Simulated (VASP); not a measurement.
# BaTiO3: relaxation of shape and atoms at fixed volume with r2SCAN

Crystal: BaTiO3.

```xyz
5
Lattice="2.7263 1.5740 2.2265 -2.7263 1.5740 2.2265 0.0000 -3.1481 2.2265" Properties=species:S:1:pos:R:3 pbc="T T T"
Ba    0.0000    0.0000    0.0182
Ti    0.0000    0.0000    3.3389
O     0.0000    1.5710    2.2635
O    -1.3605   -0.7855    2.2635
O     1.3605   -0.7855    2.2635
```

```
Program                : VASP 6.6.1
Task                   : relaxation of shape and atoms at fixed volume
Functional             : r2SCAN
Potentials or basis    : VASP PAW PBE potentials, release 64 (Ba_sv, Ti_sv, O)
Cutoff                 : 600 eV
k mesh                 : 6 × 6 × 6
Occupations            : gaussian, width 0.05 eV
Spin                   : no spin polarisation
Dipole correction      : no
Further INCAR settings : ALGO = Normal; EDIFF = 1e-06; IBRION = 2; EDIFFG = -0.01; NSW = 60; ISIF = 4
```

```
Energy gained by relaxing : 0.6 meV/atom
Ionic steps               : 7
Pressure after relaxing   : 27.0 GPa
Band gap on the k mesh    : 2.39 eV (least direct gap 2.42 eV)
```

The path:
| step | energy change (eV) | largest force (eV/Å) | pressure (GPa) | volume (Å³) |
| --- | --- | --- | --- | --- |
| 1 | 0.0000 | 0.1330 | 27.10 | 57.33 |
| 2 | -0.0016 | 0.0831 | 27.01 | 57.33 |
| 3 | -0.0019 | 0.0592 | 26.98 | 57.33 |
| 4 | -0.0025 | 0.0397 | 26.97 | 57.33 |
| 5 | -0.0029 | 0.0164 | 26.96 | 57.33 |
| 6 | -0.0029 | 0.0185 | 26.96 | 57.33 |
| 7 | -0.0030 | 0.0019 | 26.96 | 57.33 |

Final structure:
```xyz
5
Lattice="2.7267 1.5743 2.2259 -2.7267 1.5743 2.2259 0.0000 -3.1485 2.2259" Properties=species:S:1:pos:R:3 pbc="T T T"
Ba    0.0000    0.0000    0.0258
Ti    0.0000    0.0000    3.3637
O     0.0000    1.5744    2.2518
O    -1.3635   -0.7872    2.2518
O     1.3635   -0.7872    2.2518
```

Levels at points of the mesh, in eV from the valence-band top:
| k point | band 18 | band 19 | band 20 | band 21 | band 22 | band 23 |
| --- | --- | --- | --- | --- | --- | --- |
| (0.00, 0.00, 0.00) | -0.03 | -0.03 | -0.03 | 2.39 | 2.39 | 2.39 |
| (0.50, 0.00, 0.00) | -1.95 | -0.73 | -0.73 | 2.60 | 4.49 | 4.49 |
| (0.50, 0.50, 0.00) | -0.79 | -0.79 | -0.11 | 4.50 | 4.50 | 4.99 |
| (0.50, 0.50, 0.50) | 0.00 | 0.00 | 0.00 | 5.33 | 5.33 | 5.33 |

Wall time 8.2 min on 1 thread of Intel(R) Xeon(R) Platinum 8259CL CPU @ 2.50GHz (Skylake/Cascade Lake), with other jobs on the host, peak memory 0.23 GiB.

Caveat: the PAW data sets were made with another functional, which shifts forces and pressure a little; spin-orbit coupling is left out, which moves the levels of the heavy elements. A k mesh can miss the band edges.
